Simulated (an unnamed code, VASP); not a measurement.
# Zn in VASP and in the unnamed code

INCAR

```
PREC = Accurate ; ENCUT = 520
EDIFF = 1E-7 ; ISMEAR = -1
SIGMA = 0.03 ; LREAL = F
LASPH = T ; NELM = 100
ALGO = Normal ; ISIF = 2
LWAVE = F ; LCHARG = F
GGA = PE ; NBANDS = 19
```

File KPOINTS:

```
Automatic mesh
0
Gamma
  18 18 8
```

POSCAR

```
Zn
1.0
    2.6469129636      0.0000000000      0.0000000000
   -1.3234564818      2.2922938681      0.0000000000
    0.0000000000      0.0000000000      4.9134996708
Zn
2
Direct
    0.3333333333      0.6666666667      0.2500000000
    0.6666666667      0.3333333333      0.7500000000
```

Input for the unnamed code:

```yaml
crystal:
  lattice:
    - [2.6469129636, 0.0, 0.0]
    - [-1.3234564818, 2.2922938681, 0.0]
    - [0.0, 0.0, 4.9134996708]
  atoms:
    - { symbol: Zn, position: [0.3333333333, 0.6666666667, 0.25] }
    - { symbol: Zn, position: [0.6666666667, 0.3333333333, 0.75] }
kpoints:
  mp_grid: { grid: [18, 18, 8] }
  band_path:
    path:
      - [0.0, 0.0, 0.0]
      - [0.5, 0.0, 0.0]
      - [0.3333333333, 0.3333333333, 0.0]
      - [0.0, 0.0, 0.0]
      - [0.0, 0.0, 0.5]
      - [0.5, 0.0, 0.5]
      - [0.3333333333, 0.3333333333, 0.5]
      - [0.0, 0.0, 0.5]
      - [0.5, 0.0, 0.5]
    npoints: 5
scf:
  occupations: { method: fermi_dirac, width: 0.03 }
hamiltonian:
  xc: pbe
  pseudopotentials: { kind: all_electron, lapw: { basis_error: 0.00025 } }
output:
  forces: true
  stress: true
  eigenvalues: true
```

Change from the starting cell: volume scaled by 0.98.

Alike in both runs: task single point; functional PBE; k mesh 18 × 18 × 8; occupations fermi-dirac, width 0.03 eV; no spin polarisation.

|  | VASP | unnamed code |
| --- | --- | --- |
| version | VASP 6.6.1 | unnamed code |
| potentials or method | VASP PAW PBE potentials, release 64 (Zn), cutoff 520 eV | all-electron LAPW, scalar-relativistic |

```csv
,VASP,unnamed code,unnamed code less VASP
pressure (GPa),1.5,1.2,-0.35
"traceless stress, the component that is largest in VASP (GPa)",0.37,0.48,+0.115
```

The unnamed code ran all-electron here, and VASP with PAW potentials.

Time and hardware:

|  | VASP | unnamed code |
| --- | --- | --- |
| wall time | not given | 51 s |
| run on | 1 core | 1 thread |
| processor | Intel Xeon Platinum 8259CL (Skylake/Cascade Lake) | Arm Neoverse V1 |
| launch command | `mpirun -np 1 vasp_std > vasp.out` | `dft run input.yaml --threads 1 --pin off --max-ram 3072MiB --backend cpu --events-out ev --progress --plain --runs-dir out` |

Each run was timed once on a shared host, so it is rough. A time includes anything else that the run computed. The unnamed code was a development build. These times show the scale of the cost.
